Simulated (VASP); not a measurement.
Input of a VASP 6.6.1 run:

Contents of INCAR:

```
PREC = Accurate
ENCUT = 500
EDIFF = 1E-6
ISMEAR = 0
SIGMA = 0.1
LREAL = False
LASPH = True
NELM = 120
ALGO = Normal
ISIF = 2
LWAVE = False
LCHARG = False
GGA = PE
NBANDS = 14
GGA_COMPAT = False
```

KPOINTS

```
Automatic mesh
0
Gamma
  18 18 18
```

Contents of POSCAR:

```
Rh
1.0
    0.0000000000      1.9148838729      1.9148838729
    1.9148838729      0.0000000000      1.9148838729
    1.9148838729      1.9148838729      0.0000000000
Rh
1
Direct
    0.0000000000      0.0000000000      0.0000000000
```

Potentials or basis: VASP PAW PBE potentials, release 64 (Rh_pv).

Command:

```sh
$ cat potpaw_PBE.64/Rh_pv/POTCAR > POTCAR
$ mpirun -np 1 vasp_std > vasp.out
```

**Question.** Predict the pressure.

**Answer.** 0.1 GPa.

**Question.** Predict the band gap on the k mesh.

**Answer.** Zero (an odd number of electrons rules out a gap without spin polarisation).

Timing: the PBE single point behind this took 34 s on one MPI rank of Intel Xeon 8481C. The host was shared with other jobs, which can slow a run.
